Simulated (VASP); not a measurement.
# Gd (P6_3/mmc) in VASP: single point with r2SCAN+U

Aim: the single point of Gd with r2SCAN+U.

All numbers are computed with VASP 6.6.1; they aren't measurements. Logs are shortened: lines on timing, memory, paths and dates and some standing lists are left out, and cuts for length are marked.

## 1. The cell of the first run

It takes space group P6_3/mmc (No. 194, hexagonal). Conventional cell: a = 3.612 Å, b = 3.612 Å, c = 5.744 Å, α = 90.00°, β = 90.00°, γ = 120.00°. Within 4.7 Å of Gd (site symmetry -6m2) lie 12 Gd at 3.55 to 3.61 Å.

## 2. Single point, r2SCAN+U, collinear spin, antiferromagnetic start

Contents of POSCAR:

```
Gd
1.0
    3.6115344600      0.0000000000      0.0000000000
   -1.8057672300      3.1276822100      0.0000000000
    0.0000000000      0.0000000000      5.7436906400
Gd
2
Direct
    0.3333300000      0.6666700000      0.2500000000
    0.6666600000      0.3333300000      0.7500000000
```

Contents of INCAR.step1:

```
PREC     = Accurate       # precision mode
ENCUT    = 520            # plane-wave cutoff, eV
ISMEAR   = -1             # smearing method
SIGMA    = 0.1            # smearing width, eV
LREAL    = F              # projectors in reciprocal space
LASPH    = T              # aspherical terms in the spheres
NELM     = 150            # most SCF steps
ISPIN    = 2              # spin polarisation
MAGMOM   = 7 -7           # initial moments
LMAXMIX  = 6              # l up to which the mixer works
LDAU     = T              # DFT+U
LDAUTYPE = 2            
LDAUL    = 3              # shell
LDAUU    = 5.78           # U, eV
LDAUJ    = 0            
NBANDS   = 29             # bands
GGA      = PE             # functional
ALGO     = Normal         # electronic algorithm
EDIFF    = 1E-4           # SCF threshold, eV
LWAVE    = T              # write WAVECAR
LCHARG   = F              # write CHGCAR
```

Contents of INCAR.step2:

```
PREC     = Accurate       # precision mode
ENCUT    = 520            # plane-wave cutoff, eV
EDIFF    = 1E-6           # SCF threshold, eV
ISMEAR   = -1             # smearing method
SIGMA    = 0.1            # smearing width, eV
LREAL    = F              # projectors in reciprocal space
LASPH    = T              # aspherical terms in the spheres
NELM     = 150            # most SCF steps
ALGO     = Normal         # electronic algorithm
ISIF     = 2              # what is computed and relaxed
LWAVE    = F              # write WAVECAR
LCHARG   = F              # write CHGCAR
ISPIN    = 2              # spin polarisation
MAGMOM   = 7 -7           # initial moments
LORBIT   = 11             # projections on sites
LMAXMIX  = 6              # l up to which the mixer works
LDAU     = T              # DFT+U
LDAUTYPE = 2            
LDAUL    = 3              # shell
LDAUU    = 5.78           # U, eV
LDAUJ    = 0            
LDAUPRINT= 1            
METAGGA  = R2SCAN         # meta-GGA
LMIXTAU  = T            
NBANDS   = 29             # bands
ISTART   = 1
```

Contents of KPOINTS:

```
Automatic mesh
0
Gamma
  8 8 4
```

Potentials or basis: VASP PAW PBE potentials, release 64 (Gd).

On the command line:

```
> cat potpaw_PBE.64/Gd/POTCAR > POTCAR
> cp INCAR.step1 INCAR
> mpirun -np 1 vasp_std > vasp.out
> cp INCAR.step2 INCAR
> mpirun -np 1 vasp_std > vasp.out
```

OUTCAR:

```text
PREC = Accurate
   ENCUT = 520
   EDIFF = 1E-6
   ISMEAR = -1
   LREAL = F
   LASPH = T
   NELM = 150
   ISIF = 2
   ISPIN = 2
   LORBIT = 11
   METAGGA = R2SCAN
   ISTART = 1

 ion  position               nearest neighbor table
   1  0.333  0.667  0.250-   2 3.55   2 3.55   2 3.55   2 3.55   2 3.55   2 3.55
   2  0.667  0.333  0.750-   1 3.55   1 3.55   1 3.55   1 3.55   1 3.55   1 3.55

  LATTYP: Found a hexagonal cell.
 ALAT       =     3.6115344600
 C/A-ratio  =     1.5903740373

  Lattice vectors:

 A1 = (   3.6115344600,   0.0000000000,   0.0000000000)
 A2 = (  -1.8057672300,   3.1276822100,   0.0000000000)
 A3 = (   0.0000000000,   0.0000000000,   5.7436906400)

Analysis of symmetry for initial positions (statically):
=====================================================================
 Subroutine PRICEL returns:
 Original cell was already a primitive cell.

 Routine SETGRP: Setting up the symmetry group for a
 hexagonal supercell.

 Subroutine GETGRP returns: Found  8 space group operations
 (whereof  2 operations were pure point group operations)
 out of a pool of 24 trial point group operations.

The static configuration has the point symmetry C_2 .
 The point group associated with its full space group is D_2h.

Analysis of symmetry for dynamics (positions and initial velocities):
=====================================================================
 Subroutine PRICEL returns:
 Original cell was already a primitive cell.

 Routine SETGRP: Setting up the symmetry group for a
 hexagonal supercell.

 Subroutine GETGRP returns: Found  8 space group operations
 (whereof  2 operations were pure point group operations)
 out of a pool of 24 trial point group operations.

The dynamic configuration has the point symmetry C_2 .
 The point group associated with its full space group is D_2h.
[... 232 lines left out ...]
  o =  0.9902  v =  0.0000  0.0000  0.0000  0.0000  0.0000  0.0000  0.0000  0.0000 -0.0000 -0.0000 -1.0000  0.0000  0.0000  0.0000      0.0000  0.0000  0.0000  0.0000  0.0000  0.0000  0.0000  0.0000  0.0000  0.0000  0.0000  0.0000  0.0000  0.0000
  o =  0.9902  v =  0.0000  0.0000  0.0000  0.0000  0.0000  0.0000  0.0000  0.0000 -0.0000 -0.0000 -0.0000 -1.0000  0.0000 -0.0001      0.0000  0.0000  0.0000  0.0000  0.0000  0.0000  0.0000  0.0000  0.0000  0.0000  0.0000  0.0000  0.0000  0.0000
  o =  0.9902  v =  0.0000  0.0000  0.0000  0.0000  0.0000  0.0000  0.0000  0.0000  0.0000 -1.0000  0.0000  0.0000 -0.0000 -0.0000      0.0000  0.0000  0.0000  0.0000  0.0000  0.0000  0.0000  0.0000  0.0000  0.0000  0.0000  0.0000  0.0000  0.0000
  o =  0.9903  v =  0.0000  0.0000  0.0000  0.0000  0.0000  0.0000  0.0000 -0.0000 -1.0000 -0.0000  0.0000  0.0000 -0.0000 -0.0000      0.0000  0.0000  0.0000  0.0000  0.0000  0.0000  0.0000  0.0000  0.0000  0.0000  0.0000  0.0000  0.0000  0.0000
  o =  0.9903  v =  0.0000  0.0000  0.0000  0.0000  0.0000  0.0000  0.0000  0.0000  0.0000  0.0000 -0.0000 -0.0000 -1.0000 -0.0000      0.0000  0.0000  0.0000  0.0000  0.0000  0.0000  0.0000  0.0000  0.0000  0.0000  0.0000  0.0000  0.0000  0.0000
  o =  0.9911  v =  0.0000  0.0000  0.0000  0.0000  0.0000  0.0000  0.0000  1.0000 -0.0000  0.0000  0.0000  0.0000  0.0000  0.0000      0.0000  0.0000  0.0000  0.0000  0.0000  0.0000  0.0000  0.0000  0.0000  0.0000  0.0000  0.0000  0.0000  0.0000

 number of electron      36.0000002 magnetization      -0.0000000

 Free energy of the ion-electron system (eV)
  ---------------------------------------------------
  ext. energy  EPLUGINS =         0.00000000
  ---------------------------------------------------
  free energy    TOTEN  =       -81.57217678 eV

  energy without entropy =      -81.49826067  energy(sigma->0) =      -81.53521872

 E-fermi :   3.1722     XC(G=0): -10.7098

 val. band max:        3.1666046540   @ k =   0.3750   0.2500   0.5000
 cond. band min:       3.1911711943   @ k =  -0.3750   0.2500   0.0000
 fundamental gap:      0.0245665403
 Fermi energy:         3.1722375857

 spin component 1

 k-point     1 :       0.0000    0.0000    0.0000
  band No.  band energies     occupation
      1     -43.9756      1.00000
      2     -40.0451      1.00000
      3     -20.7633      1.00000
      4     -20.4032      1.00000
      5     -20.4031      1.00000
      6     -17.9497      1.00000
[... 1529 lines left out ...]
     28       7.6501      0.00000
     29       7.6684      0.00000

 [... further k-points ...]

------------------------ aborting loop because EDIFF is reached ----------------------------------------

  FORCE on cell =-STRESS in cart. coord.  units (eV):
  Direction    XX          YY          ZZ          XY          YZ          ZX
  --------------------------------------------------------------------------------------
  -------------------------------------------------------------------------------------
  Total        0.4410654      0.4411644      1.6610767     -0.0000000      0.0000000      0.0000000
  in kB       10.8920129     10.8944578     41.0199243     -0.0000000      0.0000000      0.0000000
  external PRESSURE =      20.9354650 kB  Pullay stress =       0.0000000 kB

 VOLUME and BASIS-vectors are now :
 -----------------------------------------------------------------------------
  energy-cutoff  :      520.00
  volume of cell :       64.88
      direct lattice vectors                 reciprocal lattice vectors
     3.611534460  0.000000000  0.000000000     0.276890616  0.159862789  0.000000000
    -1.805767230  3.127682210  0.000000000     0.000000000  0.319725577  0.000000000
     0.000000000  0.000000000  5.743690640     0.000000000  0.000000000  0.174104084

 POSITION                                       TOTAL-FORCE (eV/Angst)
 -----------------------------------------------------------------------------------
     -0.00002      2.08513      1.43592        -0.000000     -0.000037      0.000000
      1.80575      1.04255      4.30777         0.000000      0.000037      0.000000
 -----------------------------------------------------------------------------------
    total drift:                               -0.000000     -0.000000     -0.000000

  FREE ENERGIE OF THE ION-ELECTRON SYSTEM (eV)
  ---------------------------------------------------
  free  energy   TOTEN  =       -81.5721767801 eV

  energy  without entropy=      -81.4982606674  energy(sigma->0) =      -81.53521872

 total charge

# of ion       s       p       d       f       tot
--------------------------------------------------
    1        2.077   5.604   0.604   6.934  15.219
    2        2.077   5.604   0.604   6.934  15.219
--------------------------------------------------
tot          4.154  11.207   1.209  13.867  30.437

 magnetization (x)

# of ion       s       p       d       f       tot
--------------------------------------------------
    1        0.008  -0.109   0.263   6.921   7.083
    2       -0.008   0.109  -0.263  -6.921  -7.083
--------------------------------------------------
tot          0.000   0.000  -0.000   0.000  -0.000
```

OUTCAR.step1:

```text
PREC = Accurate
   ENCUT = 520
   ISMEAR = -1
   LREAL = F
   LASPH = T
   NELM = 150
[... 1785 lines left out ...]
 -----------------------------------------------------------------------------------
     -0.00002      2.08513      1.43592         0.000000     -0.000189      0.000000
      1.80575      1.04255      4.30777        -0.000000      0.000189     -0.000000
 -----------------------------------------------------------------------------------
    total drift:                               -0.000000      0.000000     -0.000000

  FREE ENERGIE OF THE ION-ELECTRON SYSTEM (eV)
  ---------------------------------------------------
  free  energy   TOTEN  =       -22.8146206489 eV

  energy  without entropy=      -22.7196170811  energy(sigma->0) =      -22.76711887
```

OSZICAR.step1:

```text
N       E                     dE             d eps       ncg     rms          rms(c)
DAV:   1     0.276843838958E+03    0.27684E+03   -0.11515E+04 10152   0.592E+03
DAV:   2     0.534141609840E+02   -0.22343E+03   -0.20201E+03 10142   0.492E+02
DAV:   3    -0.160417731767E+01   -0.55018E+02   -0.53653E+02 11732   0.204E+02
DAV:   4    -0.104306184471E+02   -0.88264E+01   -0.87415E+01 14219   0.691E+01
DAV:   5    -0.114629520853E+02   -0.10323E+01   -0.10298E+01 14052   0.217E+01    0.519E+01
DAV:   6    -0.235239339660E+02   -0.12061E+02   -0.31573E+01 12304   0.167E+02    0.767E+01
DAV:   7    -0.225836654092E+02    0.94027E+00   -0.37213E+00 12928   0.230E+01    0.707E+01
DAV:   8    -0.226234275836E+02   -0.39762E-01   -0.20824E-01 12603   0.287E+00    0.688E+01
DAV:   9    -0.224799894433E+02    0.14344E+00   -0.36353E-01 12491   0.105E+01    0.350E+01
DAV:  10    -0.227728619620E+02   -0.29287E+00   -0.45438E-01 12545   0.880E+00    0.255E+01
DAV:  11    -0.227979203286E+02   -0.25058E-01   -0.10764E-01 13272   0.255E+00    0.282E+01
DAV:  12    -0.228154706035E+02   -0.17550E-01   -0.55689E-02 12803   0.167E+00    0.122E+01
DAV:  13    -0.228136520689E+02    0.18185E-02   -0.32356E-02 11915   0.274E+00    0.583E+00
DAV:  14    -0.228145395031E+02   -0.88743E-03   -0.82163E-03 12224   0.789E-01    0.137E+00
DAV:  15    -0.228146021024E+02   -0.62599E-04   -0.12936E-03 13356   0.359E-01    0.280E-01
DAV:  16    -0.228146206489E+02   -0.18546E-04   -0.10131E-04  9012   0.842E-02
   1 F= -.22814621E+02 E0= -.22767119E+02  d E =-.950036E-01  mag=    -0.0000
```

Wall time 37 min (1 thread of Intel Xeon 8259CL, shared host); peak memory 0.36 GiB.

Results:

- Free energy: -81.5722 eV
- Pressure: 2.1 GPa
- Band gap on the k mesh: zero (filled and empty bands overlap)
- Net moment: 0.00 μB per cell
- Site moments: Gd +7.08, -7.08 μB
- Valence electrons inside the program's atomic spheres: Gd 15.22

Levels at points of the mesh, in eV from the Fermi level:
Spin up:
```
           k point  band 15  band 16  band 17  band 18  band 19  band 20  band 21  band 22
(0.00, 0.00, 0.00)    -8.32    -5.14    -1.94     1.36     1.40     1.40     2.26     3.02
(0.50, 0.00, 0.00)    -8.36    -2.30    -1.19    -1.04     0.27     1.55     1.65     2.48
(0.00, 0.50, 0.00)    -8.36    -2.30    -1.19    -1.04     0.27     1.55     1.65     2.48
(0.00, 0.00, 0.50)    -8.32    -4.07    -2.60     0.62     1.24     1.24     1.40     2.30
(0.50, 0.00, 0.50)    -8.36    -2.30    -1.84    -0.43     0.68     1.33     2.48     2.56
(0.00, 0.50, 0.50)    -8.36    -2.30    -1.84    -0.43     0.68     1.33     2.48     2.56
```
Spin down:
```csv
k point,band 16,band 17,band 18,band 19,band 20,band 21
"(0.00, 0.00, 0.00)",-5.14,-1.94,1.36,1.40,1.40,2.26
"(0.50, 0.00, 0.00)",-2.30,-1.19,-1.04,0.27,1.55,1.65
"(0.00, 0.50, 0.00)",-2.30,-1.19,-1.04,0.27,1.55,1.65
"(0.00, 0.00, 0.50)",-4.07,-2.60,0.62,1.24,1.24,1.40
"(0.50, 0.00, 0.50)",-2.30,-1.84,-0.43,0.68,1.33,2.48
"(0.00, 0.50, 0.50)",-2.30,-1.84,-0.43,0.68,1.33,2.48
```

Eigenvalues of the final occupation matrices:
| site | spin | trace | eigenvalues |
| --- | --- | --- | --- |
| site 1 f | 1 | 6.93 | 0.99 0.99 0.99 0.99 0.99 0.99 0.99 |
| site 1 f | 2 | 0.01 | 0.00 0.00 0.00 0.00 0.00 0.00 0.00 |
| site 2 f | 1 | 0.01 | 0.00 0.00 0.00 0.00 0.00 0.00 0.00 |
| site 2 f | 2 | 6.93 | 0.99 0.99 0.99 0.99 0.99 0.99 0.99 |

Caveat: the antiferromagnetic order is the one typed at the start, and another may lie lower; the PAW data sets were made with another functional, which shifts forces and pressure a little; spin-orbit coupling is left out, which moves the levels of the heavy elements.

The gap in the log of VASP goes by the Fermi energy; the results here count the filled bands.